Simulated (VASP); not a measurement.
Write the native input for VASP 6.6.1 that does the following.

```
Task                               : single point
Functional                         : HSE06
Potentials or basis                : VASP PAW PBE potentials, release 64 (Zn, Mg, O)
Cutoff                             : 520 eV
k mesh                             : 4 × 4 × 1
Occupations                        : fermi-dirac, width 0.05 eV
Spin                               : no spin polarisation
Dipole correction                  : no
Grid for exact exchange (PRECFOCK) : Fast
Further INCAR settings             : ALGO = Normal; EDIFF = 1e-06; NBANDS = 41
Share of exact exchange            : 0.25
Screening parameter                : 0.2079 1/Å
```

System: Mg5ZnO6 (an interface model).

```
CELL_PARAMETERS angstrom
3.22992 0.00000 0.00000
-1.61496 2.79720 0.00000
0.00000 0.00000 15.54380
ATOMIC_POSITIONS crystal
Zn 0.66667 0.33333 0.16113
Mg 0.66667 0.33333 0.49191
Mg 0.66667 0.33333 0.82524
Mg 0.33333 0.66667 0.32513
Mg 0.33333 0.66667 0.65858
Mg 0.33333 0.66667 0.99221
O 0.33333 0.66667 0.12001
O 0.33333 0.66667 0.45264
O 0.33333 0.66667 0.78601
O 0.66667 0.33333 0.28807
O 0.66667 0.33333 0.61934
O 0.66667 0.33333 0.95269
```

These files were run (other wordings do the same):

POSCAR

```
Mg5ZnO6
1.0
    3.2299240000      0.0000000000      0.0000000000
   -1.6149620000      2.7971960000      0.0000000000
    0.0000000000      0.0000000000     15.5438010000
Zn Mg O
1 5 6
Direct
    0.6666670000      0.3333330000      0.1611320000
    0.6666670000      0.3333330000      0.4919140000
    0.6666670000      0.3333330000      0.8252410000
    0.3333330000      0.6666670000      0.3251290000
    0.3333330000      0.6666670000      0.6585780000
    0.3333330000      0.6666670000      0.9922080000
    0.3333330000      0.6666670000      0.1200140000
    0.3333330000      0.6666670000      0.4526400000
    0.3333330000      0.6666670000      0.7860080000
    0.6666670000      0.3333330000      0.2880650000
    0.6666670000      0.3333330000      0.6193430000
    0.6666670000      0.3333330000      0.9526880000
```

INCAR.step1

```
SYSTEM = Mg5ZnO6
ALGO = Normal ; EDIFF = 1E-5
ENCUT = 520 ; GGA = PE
GGA_COMPAT = .False. ; ISIF = 2
ISMEAR = -1 ; LASPH = .True.
LREAL = .False. ; LWAVE = .True.
NBANDS = 41 ; NELM = 120
PREC = Accurate ; SIGMA = 0.05
```

INCAR.step2

```
SYSTEM = Mg5ZnO6
ALGO = Normal ; EDIFF = 1E-6
ENCUT = 520 ; GGA = PE
GGA_COMPAT = .False. ; HFSCREEN = 0.2079
ISIF = 2 ; ISMEAR = -1
ISTART = 1 ; LASPH = .True.
LCHARG = .True. ; LELF = .True.
LHFCALC = .True. ; LREAL = .False.
LVHAR = .True. ; LWAVE = .False.
NBANDS = 41 ; NELM = 120
PREC = Accurate ; PRECFOCK = Fast
SIGMA = 0.05
```

KPOINTS

```
k-points
0
Gamma
  4 4 1
  0 0 0
```

Potentials or basis: VASP PAW PBE potentials, release 64 (Zn, Mg, O).

Launch:

```console
$ cat potpaw_PBE.64/Zn/POTCAR potpaw_PBE.64/Mg/POTCAR potpaw_PBE.64/O/POTCAR > POTCAR
$ cp INCAR.step1 INCAR
$ mpirun -np 1 vasp_std > vasp.out
$ cp INCAR.step2 INCAR
$ mpirun -np 1 vasp_std > vasp.out
```

Results of the run:

* Pressure: 1.9 GPa
* Largest force: 0.182 eV/Å
* Band gap on the k mesh: 4.03 eV

Caveat: the k points lie up to 0.56 Å⁻¹ apart; the PAW data sets were made with another functional, which shifts forces and pressure a little.

Wall time 12 min on 1 thread of Intel(R) Xeon(R) Processor (Emerald Rapids) (shared host), peak memory 0.37 GiB.
